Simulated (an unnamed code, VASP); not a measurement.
# Fe2PbO: VASP beside the unnamed code

```
Fe Pb O
1.0
     3.90137    0.00000    0.00000
     0.00000    3.90137    0.00000
     0.00000    0.00000    7.96110
Fe Pb O
4 2 2
Direct
  0.50000 0.50000 0.50000
  0.50000 0.00000 0.67077
  0.00000 0.00000 0.50000
  0.00000 0.50000 0.32923
  0.00000 0.50000 0.83407
  0.50000 0.00000 0.16593
  0.50000 0.50000 0.00000
  0.00000 0.00000 0.00000
```

Alike in both runs: functional PBE; k mesh 4 × 4 × 2; occupations gaussian, width 0.2 eV; collinear spin.

The unnamed code relaxed the structure, and its values are those at the end. VASP's run is a single point on that final structure, the one shown.

|  | VASP | unnamed code |
| --- | --- | --- |
| version | VASP 6.6.1 | unnamed code |
| potentials or method | VASP PAW PBE potentials, release 64 (Fe, Pb_d, O) | scalar-relativistic, plane waves, PAW |
| plane-wave cutoff (eV) | 600 | 420 |
| valence electrons in the cell | 72 | 104 |

|  | VASP | unnamed code | unnamed code less VASP |
| --- | --- | --- | --- |
| gap on the k mesh at the Fermi level (eV) | none | none | - |
| pressure (GPa) | 0.1 | 0.1 | +0.01 |
| rms of the force components (eV/Å) | 0.012 | 0.009 | -0.0039 |
| net moment per atom (μB) | 1.19 | 1.18 | -0.007 |
| size of the moment on the site where the two differ most (μB) | 2.36 | 2.33 | -0.024 |

Site moments also hang on the region over which each program counts them. A gap of «none» marks a metal or a gap that the smearing closes. The functional is the same, so the differences come from potentials, cutoffs and numerics. VASP's potentials hold 72 valence electrons a cell and the unnamed code's 104, so a difference there can come from the potentials and not from the codes.

The k mesh is coarse, so the values compare programs but aren't converged. Neither program's run includes spin-orbit coupling.

Run times:

|  | VASP | unnamed code |
| --- | --- | --- |
| wall time | not given | 44 s |
| run on | 1 core | 1 thread |
| processor | virtual AMD Turin | AMD EPYC 9R45 (Zen 5) |
| launch command | `mpirun -np 1 vasp_std > vasp.out` | `dft run input.yaml --threads 1 --pin off --max-ram 2560MiB --backend cpu --events-out ev --progress --plain --runs-dir out` |

Each time is that of a single run on a host shared with other jobs, which can slow it. The unnamed code's time covers its whole relaxation, of 5 steps. The unnamed code was a development build. These times show the scale of the cost.
